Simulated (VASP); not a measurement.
# Mo in VASP: single point with LDA

Aim: the single point of Mo with LDA.

Program: VASP 6.6.1. These are calculated values, not measurements. Logs are shortened: lines on timing, memory, paths and dates and some standing lists are left out, and cuts for length are marked.

**1. The cell of the first run**

The cell holds a slab with vacuum, 4 atoms: a = 3.175 Å, b = 3.175 Å, c = 25.614 Å, α = 90.00°, β = 90.00°, γ = 90.00°.

**2. Single point, LDA**

Input file INCAR:

```
  PREC = Accurate
  ENCUT = 400
  EDIFF = 1E-6
  ISMEAR = 1
  SIGMA = 0.1
  LREAL = F
  LASPH = T
  NELM = 120
  ALGO = Normal
  ISIF = 2
  LWAVE = F
  LCHARG = F
  LDIPOL = T
  IDIPOL = 3
  DIPOL = 0.5 0.5 0.659
  NBANDS = 36
  GGA_COMPAT = F
  NELMDL = -8
```

Input file KPOINTS:

```
Automatic mesh
0
Gamma
  10 10 1
```

Input file POSCAR:

```
Mo
1.0
    3.1752113361      0.0000000000      0.0000000000
    0.0000000000      3.1752113361      0.0000000000
    0.0000000000      0.0000000000     25.6142979486
Mo
4
Direct
    0.5000000000      0.5000000000      0.5746436334
    0.0000000000      0.0000000000      0.6266091991
    0.5000000000      0.5000000000      0.6922962576
    0.0000000000      0.0000000000      0.7416270148
```

Potentials or basis: VASP PAW LDA potentials, release 64 (Mo_sv).

Command:

```
$ cat potpaw_LDA.64/Mo_sv/POTCAR > POTCAR
$ mpirun -np 1 vasp_std > vasp.out
```

OUTCAR:

```text
PREC = Accurate
   ENCUT = 400
   EDIFF = 1E-6
   ISMEAR = 1
   LREAL = F
   LASPH = T
   NELM = 120
   ISIF = 2
   NELMDL = -8

 ion  position               nearest neighbor table
   1  0.500  0.500  0.575-   2 2.61   2 2.61   2 2.61   2 2.61   3 3.01
   2  0.000  0.000  0.627-   1 2.61   1 2.61   1 2.61   1 2.61   3 2.81   3 2.81   3 2.81   3 2.81
                             4 2.95
   3  0.500  0.500  0.692-   4 2.58   4 2.58   4 2.58   4 2.58   2 2.81   2 2.81   2 2.81   2 2.81
                             1 3.01
   4  0.000  0.000  0.742-   3 2.58   3 2.58   3 2.58   3 2.58   2 2.95

  LATTYP: Found a simple tetragonal cell.
 ALAT       =     3.1752113361
 C/A-ratio  =     8.0669584595

  Lattice vectors:

 A1 = (   3.1752113361,   0.0000000000,   0.0000000000)
 A2 = (   0.0000000000,   3.1752113361,   0.0000000000)
 A3 = (   0.0000000000,   0.0000000000,  25.6142979486)

Analysis of symmetry for initial positions (statically):
=====================================================================
 Subroutine PRICEL returns:
 Original cell was already a primitive cell.

 Routine SETGRP: Setting up the symmetry group for a
 simple tetragonal supercell.

 Subroutine GETGRP returns: Found  8 space group operations
 (whereof  8 operations were pure point group operations)
 out of a pool of 16 trial point group operations.

The static configuration has the point symmetry C_4v.

Analysis of symmetry for dynamics (positions and initial velocities):
=====================================================================
 Subroutine PRICEL returns:
 Original cell was already a primitive cell.

 Routine SETGRP: Setting up the symmetry group for a
 simple tetragonal supercell.

 Subroutine GETGRP returns: Found  8 space group operations
 (whereof  8 operations were pure point group operations)
 out of a pool of 16 trial point group operations.

The dynamic configuration has the point symmetry C_4v.

 Subroutine INISYM returns: Found  8 space group operations
 (whereof  8 operations are pure point group operations),
 and found     1 'primitive' translations

----------------------------------------------------------------------------------------

                                     Primitive cell

  volume of cell :     258.2425

  direct lattice vectors                    reciprocal lattice vectors
     3.175211336  0.000000000  0.000000000     0.314939667  0.000000000  0.000000000
     0.000000000  3.175211336  0.000000000     0.000000000  0.314939667  0.000000000
     0.000000000  0.000000000 25.614297949     0.000000000  0.000000000  0.039040695

  length of vectors
     3.175211336  3.175211336 25.614297949     0.314939667  0.314939667  0.039040695

  position of ions in fractional coordinates (direct lattice)
     0.500000000  0.500000000  0.574643633
     0.000000000  0.000000000  0.626609199
     0.500000000  0.500000000  0.692296258
     0.000000000  0.000000000  0.741627015

  ion indices of the primitive-cell ions
   primitive index   ion index
                 1           1
                 2           2
                 3           3
                 4           4

----------------------------------------------------------------------------------------

 KPOINTS: Automatic mesh

Automatic generation of k-mesh.
 Grid dimensions read from file:
 generate k-points for:   10   10    1

 Generating k-lattice:

  Cartesian coordinates                     Fractional coordinates (reciprocal lattice)
     0.031493967  0.000000000  0.000000000     0.100000000  0.000000000  0.000000000
     0.000000000  0.031493967  0.000000000     0.000000000  0.100000000  0.000000000
     0.000000000  0.000000000  0.039040695     0.000000000  0.000000000  1.000000000

  Length of vectors
     0.031493967  0.031493967  0.039040695

  Shift w.r.t. Gamma in fractional coordinates (k-lattice)
     0.000000000  0.000000000  0.000000000

 Subroutine IBZKPT returns following result:
 ===========================================

 Found     21 irreducible k-points:

 Following reciprocal coordinates:
            Coordinates               Weight
  0.000000  0.000000  0.000000      1.000000
  0.100000  0.000000  0.000000      4.000000
  0.200000  0.000000  0.000000      4.000000
  0.300000  0.000000  0.000000      4.000000
  0.400000  0.000000  0.000000      4.000000
  0.500000  0.000000  0.000000      2.000000
[... 13 lines left out ...]
  0.500000  0.400000  0.000000      4.000000
  0.500000  0.500000  0.000000      1.000000
   k-points           NKPTS =     21   k-points in BZ     NKDIM =     21   number of bands    NBANDS=     36
   number of dos      NEDOS =    301   number of ions     NIONS =      4
   total plane-waves  NPLWV =  96768
   dimension x,y,z NGX =    24 NGY =   24 NGZ =  168
   dimension x,y,z NGXF=    48 NGYF=   48 NGZF=  336
   ions per type =               4
   NGX,Y,Z   is equivalent  to a cutoff of  12.57, 12.57, 10.90 a.u.
   NGXF,Y,Z  is equivalent  to a cutoff of  25.13, 25.13, 21.81 a.u.
 SYSTEM =  unknown system
   PREC   = accura    normal or accurate (medium, high low for compatibility)
   ISTART =      0    job   : 0-new  1-cont  2-samecut
   ICHARG =      2    charge: 1-file 2-atom 10-const
   ISPIN  =      1    spin polarized calculation?
   LNONCOLLINEAR =      F non collinear calculations
   LSORBIT =      F    spin-orbit coupling
   LASPH  =      T    aspherical Exc in radial PAW
   ENCUT  =  400.0 eV  29.40 Ry    5.42 a.u.   5.18  5.18 41.77*2*pi/ulx,y,z
   NELM   =    120;   NELMIN=  2; NELMDL= -8     # of ELM steps
   EDIFF  = 0.1E-05   stopping-criterion for ELM
   LREAL  =      F    real-space projection
   EDIFFG = 0.1E-04   stopping-criterion for IOM
   NSW    =      0    number of steps for IOM
   IBRION =     -1    ionic relax: 0-MD 1-quasi-New 2-CG
   NFREE  =      0    steps in history (QN), initial steepest desc. (CG)
   ISIF   =      2    stress and relaxation
   ISYM   =      2    0-nonsym 1-usesym 2-fastsym
   POTIM  = 0.5000    time-step for ionic-motion
   TEBEG  =    0.0;   TEEND  =   0.0 temperature during run
   PSTRESS=    0.0 pullay stress
   NELECT =      56.0000    total number of electrons
   NUPDOWN=      -1.0000    fix difference up-down
   EMIN   =  10.00;   EMAX   =-10.00  energy-range for DOS
   EFERMI =   0.00;   METHOD = LEGACY
   ISMEAR =     1;   SIGMA  =   0.10  broadening in eV -4-tet -1-fermi 0-gaus
   EFERMI_NEDOS =   21; number of points for ismear=-14 and -15
   IALGO  =     38    algorithm
   IMIX   =      4    mixing-type and parameters
     AMIX     =   0.40;   BMIX     =  1.00
     AMIX_MAG =   1.60;   BMIX_MAG =  1.00
  volume/ion in A,a.u.               =      64.56       435.68
  Fermi-wavevector in a.u.,A,eV,Ry     =   0.983547  1.858634 13.161784  0.967364
  Thomas-Fermi vector in A             =   2.114713
   LORBIT       =      0    0 simple, 1 ext, 2 COOP (PROOUT), +10 PAW based schemes
   GGA     = CA    functional components
   LHFCALC =     F    Hartree Fock is set to
   AEXX    =    0.0000 exact exchange contribution
   IVDW    =     0    specifies the selected vdW correction
   LEPSILON=     F    determine dielectric tensor
   LRPA    =     F    only Hartree local field effects (RPA)
 non-spin polarized calculation
 Methfessel and Paxton  Order N= 1 SIGMA  =   0.10
  energy-cutoff  :      400.00
  volume of cell :      258.24
 maximum number of plane-waves:      4736
 NGX is ok and might be reduce to    24

 dipolmoment           0.000000      0.000000     -0.010455 electrons x Angstroem

 number of electron      56.0000010 magnetization

 dipolmoment           0.000000      0.000000      0.004366 electrons x Angstroem

 Free energy of the ion-electron system (eV)
  ---------------------------------------------------
  ext. energy  EPLUGINS =         0.00000000
  ---------------------------------------------------
  free energy    TOTEN  =       -43.91882220 eV

  energy without entropy =      -43.91675876  energy(sigma->0) =      -43.91813439

 E-fermi :  -0.1799     XC(G=0):  -4.1741

 val. band max:       -0.1997134550   @ k =   0.5000   0.2000   0.0000
 cond. band min:      -0.1731203639   @ k =   0.3000   0.3000   0.0000
 fundamental gap:      0.0265930911
 Fermi energy:        -0.1799458400

 k-point     1 :       0.0000    0.0000    0.0000
  band No.  band energies     occupation
      1     -60.7273      2.00000
      2     -60.5793      2.00000
      3     -60.1979      2.00000
      4     -60.1328      2.00000
      5     -35.1987      2.00000
      6     -35.1987      2.00000
[... 28 lines left out ...]
     35       1.9277      0.00000
     36       2.6685      0.00000

 k-point     2 :       0.1000    0.0000    0.0000
  band No.  band energies     occupation
      1     -60.7148      2.00000
      2     -60.5717      2.00000
      3     -60.2036      2.00000
      4     -60.1407      2.00000
      5     -35.2471      2.00000
      6     -35.1728      2.00000
[... 28 lines left out ...]
     35       1.8680      0.00000
     36       2.2608      0.00000

 k-point     3 :       0.2000    0.0000    0.0000
  band No.  band energies     occupation
      1     -60.6795      2.00000
      2     -60.5513      2.00000
      3     -60.2203      2.00000
      4     -60.1624      2.00000
      5     -35.3457      2.00000
      6     -35.3013      2.00000
[... 28 lines left out ...]
     35       2.1401      0.00000
     36       2.2280      0.00000

 k-point     4 :       0.3000    0.0000    0.0000
  band No.  band energies     occupation
      1     -60.6277      2.00000
      2     -60.5260      2.00000
      3     -60.2458      2.00000
      4     -60.1928      2.00000
      5     -35.4506      2.00000
      6     -35.4116      2.00000
[... 28 lines left out ...]
     35       2.1988      0.00000
     36       2.4826      0.00000

 k-point     5 :       0.4000    0.0000    0.0000
  band No.  band energies     occupation
      1     -60.5707      2.00000
      2     -60.5111      2.00000
      3     -60.2715      2.00000
      4     -60.2218      2.00000
      5     -35.5210      2.00000
      6     -35.4879      2.00000
[... 538 lines left out ...]
 k-point    19 :       0.4000    0.4000    0.0000
  band No.  band energies     occupation
      1     -60.5197      2.00000
      2     -60.5002      2.00000
      3     -60.2650      2.00000
      4     -60.2168      2.00000
      5     -35.5899      2.00000
      6     -35.5303      2.00000
[... 28 lines left out ...]
     35       2.2021      0.00000
     36       2.5853      0.00000

 k-point    20 :       0.5000    0.4000    0.0000
  band No.  band energies     occupation
      1     -60.5078      2.00000
      2     -60.5054      2.00000
      3     -60.2644      2.00000
      4     -60.2163      2.00000
      5     -35.5978      2.00000
      6     -35.5914      2.00000
[... 28 lines left out ...]
     35       2.5614      0.00000
     36       2.5763      0.00000

 k-point    21 :       0.5000    0.5000    0.0000
  band No.  band energies     occupation
      1     -60.5058      2.00000
      2     -60.5034      2.00000
      3     -60.2624      2.00000
      4     -60.2143      2.00000
      5     -35.6300      2.00000
      6     -35.6300      2.00000
[... 28 lines left out ...]
     35       2.6461      0.00000
     36       2.6491      0.00000

------------------------ aborting loop because EDIFF is reached ----------------------------------------

 vacuum level on the upper side and lower side of the slab       (xc-potential included)         0.031        -0.046

  FORCE on cell =-STRESS in cart. coord.  units (eV):
  Direction    XX          YY          ZZ          XY          YZ          ZX
  --------------------------------------------------------------------------------------
  -------------------------------------------------------------------------------------
  Total       -6.3009264     -6.3009264     -0.9510265      0.0000000     -0.0000000      0.0000000
  in kB      -39.0919434    -39.0919434     -5.9003188      0.0000000     -0.0000000      0.0000000
  external PRESSURE =     -28.0280685 kB  Pullay stress =       0.0000000 kB

 VOLUME and BASIS-vectors are now :
 -----------------------------------------------------------------------------
  energy-cutoff  :      400.00
  volume of cell :      258.24
      direct lattice vectors                 reciprocal lattice vectors
     3.175211336  0.000000000  0.000000000     0.314939667  0.000000000  0.000000000
     0.000000000  3.175211336  0.000000000     0.000000000  0.314939667  0.000000000
     0.000000000  0.000000000 25.614297949     0.000000000  0.000000000  0.039040695

 POSITION                                       TOTAL-FORCE (eV/Angst)
 -----------------------------------------------------------------------------------
      1.58761      1.58761     14.71909        -0.000000      0.000000      0.595244
      0.00000      0.00000     16.05015         0.000000      0.000000     -0.570553
      1.58761      1.58761     17.73268         0.000000      0.000000     -0.177256
      0.00000      0.00000     18.99626         0.000000      0.000000      0.152565
 -----------------------------------------------------------------------------------
    total drift:                                0.000000      0.000000      0.000069

  FREE ENERGIE OF THE ION-ELECTRON SYSTEM (eV)
  ---------------------------------------------------
  free  energy   TOTEN  =       -43.9188222024 eV

  energy  without entropy=      -43.9167587636  energy(sigma->0) =      -43.91813439

 vacuum level on the upper side and lower side of the slab         4.059         3.980
```

Run time: 2.8 min. Hardware: 1 thread of Intel Xeon (Emerald Rapids), shared host; peak memory 0.28 GiB.

Results:

| Item | Value |
| --- | --- |
| Free energy | -43.9188 eV |
| Largest force | 0.595 eV/Å |
| Band gap on the k mesh | zero (bands 28 and 29 overlap by 1.55 eV) |

Forces on the atoms (eV/Å):
```
Mo   0.000  0.000  0.595
Mo   0.000  0.000 -0.571
Mo   0.000  0.000 -0.177
Mo   0.000  0.000  0.153
```

The gap in the log of VASP goes by the Fermi energy; the results here count the filled bands.